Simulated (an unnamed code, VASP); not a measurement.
**TaN in VASP and in the unnamed code**

File INCAR:

```
PREC = Accurate
ENCUT = 700
EDIFF = 1E-6
ISMEAR = 0
SIGMA = 0.15
LREAL = F
LASPH = T
NELM = 120
ALGO = Normal
ISIF = 2
LWAVE = F
LCHARG = F
GGA = PE
NBANDS = 26
GGA_COMPAT = F
```

Contents of KPOINTS:

```
regular mesh
0
Gamma
  14 14 10
```

The input POSCAR:

```
TaN
1.0
    0.0000000000     -2.2081122572     -2.2081122572
    0.0000000000      2.2081122572     -2.2081122572
    4.4162245144      0.0000000000      0.0000000000
Ta N
2 2
Direct
    0.5121475408      0.4878524592      0.0000000000
   -0.0121475408      0.0121475408      0.5000000000
    0.4864590218      0.5135409782      0.5000000000
    0.0135409782     -0.0135409782      0.0000000000
```

Input for the unnamed code:

```yaml
crystal:
  lattice:
    - [0.0, -2.2081122572, -2.2081122572]
    - [0.0, 2.2081122572, -2.2081122572]
    - [4.4162245144, 0.0, 0.0]
  atoms:
    - { symbol: Ta, position: [0.5121475408, 0.4878524592, 0.0] }
    - { symbol: Ta, position: [-0.0121475408, 0.0121475408, 0.5] }
    - { symbol: "N", position: [0.4864590218, 0.5135409782, 0.5] }
    - { symbol: "N", position: [0.0135409782, -0.0135409782, 0.0] }
basis:
  ecutwfc: 520.0
kpoints:
  mp_grid: { grid: [14, 14, 10] }
hamiltonian:
  xc: pbe
  pseudopotentials: { kind: paw, paw: { folder: soft_1 } }
scf:
  occupations: { method: gaussian, width: 0.15 }
output:
  forces: true
  stress: true
  eigenvalues: true
```

Change from the starting cell: mode 1 frozen in at +0.000 Å and mode 2 at -0.060 Å (largest displacements).

Alike in both runs: task single point; functional PBE; k mesh 14 × 14 × 10; occupations gaussian, width 0.15 eV; no spin polarisation.

```csv
,VASP,unnamed code
version,VASP 6.6.1,unnamed code
potentials or method,"VASP PAW PBE potentials, release 64 (Ta_sv_GW, N)","scalar-relativistic, plane waves, PAW"
plane-wave cutoff (eV),700,520
valence electrons in the cell,36,36
```

The unnamed code gave:

```
gap on the k mesh at the Fermi level (eV)                     : none
pressure (GPa)                                                : 0.0
traceless stress, the component that is largest in VASP (GPa) : 2.76
rms of the force components (eV/Å)                            : 0.112
```

Estimate VASP's values.

gap on the k mesh at the Fermi level (eV): none; pressure (GPa): 0.1; traceless stress, the component that is largest in VASP (GPa): 2.77; rms of the force components (eV/Å): 0.114.

Atom by atom the forces differ by 0.002 eV/Å (rms over components). A gap of «none» marks a metal or a gap that the smearing closes.

Neither program's run includes spin-orbit coupling.

Time and hardware:

- unnamed code: 24 s of wall time on 2 threads of an Arm Neoverse N1, started by `dft run input.yaml --threads 2 --pin off --max-ram 4096MiB --backend cpu --events-out ev --progress --plain --runs-dir out`.

Each run was timed once on a shared host, so it is rough. A run may also have computed things that aren't shown. The unnamed code was a development build.
